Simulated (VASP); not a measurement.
Set up this calculation in VASP 6.6.1, as the native input.

- Task: G0W0 quasiparticle levels
- Functional: PBE
- Potentials or basis: VASP PAW PBE potentials, release 64 (Mg_GW, F_GW)
- Cutoff: 500 eV
- k mesh: 6 × 6 × 6
- Occupations: gaussian, width 0.01 eV
- Spin: no spin polarisation
- Dipole correction: no
- GW scheme: G0W0
- GW iterations: 1
- Cutoff of the response function: 150
- Frequency points: 96
- Empty bands: 124
- Further INCAR settings: ALGO = EVGW0; EDIFF = 1e-08; NBANDS = 132

Crystal: MgF2.

```
CELL_PARAMETERS angstrom
0.00000 2.46134 2.46134
2.46134 0.00000 2.46134
2.46134 2.46134 0.00000
ATOMIC_POSITIONS crystal
Mg 0.00000 0.00000 0.00000
F 0.25000 0.25000 0.25000
F 0.75000 0.75000 0.75000
```

One way to write it, as run:

POSCAR

```
MgF2
1.0
    0.0000000000      2.4613375094      2.4613375094
    2.4613375094      0.0000000000      2.4613375094
    2.4613375094      2.4613375094      0.0000000000
Mg F
1 2
Direct
    0.0000000000      0.0000000000      0.0000000000
    0.2500000000      0.2500000000      0.2500000000
    0.7500000000      0.7500000000      0.7500000000
```

INCAR.step1

```
PREC = Accurate
ENCUT = 500
EDIFF = 1E-8
ISMEAR = 0
SIGMA = 0.01
LREAL = False
LASPH = True
NELM = 100
ALGO = Normal
LWAVE = True
LCHARG = False
GGA = PE
```

INCAR.step2

```
PREC = Accurate
ENCUT = 500
EDIFF = 1E-8
ISMEAR = 0
SIGMA = 0.01
LREAL = False
LASPH = True
NELM = 1
ALGO = Exact
LWAVE = True
LCHARG = False
GGA = PE
NBANDS = 132
LOPTICS = True
ISTART = 1
```

INCAR.step3

```
PREC = Accurate
ENCUT = 500
EDIFF = 1E-8
ISMEAR = 0
SIGMA = 0.01
LREAL = False
LASPH = True
ALGO = EVGW0
LWAVE = False
LCHARG = False
GGA = PE
NELMGW = 1
NBANDS = 132
ENCUTGW = 150.0
NOMEGA = 96
PRECFOCK = Fast
ISTART = 1
NBANDSGW = 16
OMEGAMAX = 20
```

KPOINTS

```
regular mesh
0
Gamma
  6 6 6
```

Potentials or basis: VASP PAW PBE potentials, release 64 (Mg_GW, F_GW).

Command:

```sh
$ cat potpaw_PBE.64/Mg_GW/POTCAR potpaw_PBE.64/F_GW/POTCAR > POTCAR
$ cp INCAR.step1 INCAR
$ mpirun -np 1 vasp_std > vasp.out
$ cp INCAR.step2 INCAR
$ mpirun -np 1 vasp_std > vasp.out
$ cp INCAR.step3 INCAR
$ mpirun -np 1 vasp_std > vasp.out
```

It gave:

```
Quasiparticle gap                                   : 10.39 eV
Least direct quasiparticle gap                      : 11.16 eV
Band gap of the starting levels on the mesh         : 6.46 eV
Least direct gap of the starting levels on the mesh : 7.14 eV
```

Caveat: the k points lie up to 0.37 Å⁻¹ apart; bands, screening cutoff and mesh are small and nothing is extrapolated, so the quasiparticle values aren't converged; the structure was generated, so it needn't be the stable form of MgF2.

It took 7.2 min on 1 thread of Intel(R) Xeon(R) Platinum 8488C (Sapphire Rapids), on a shared host, peak memory 0.66 GiB.
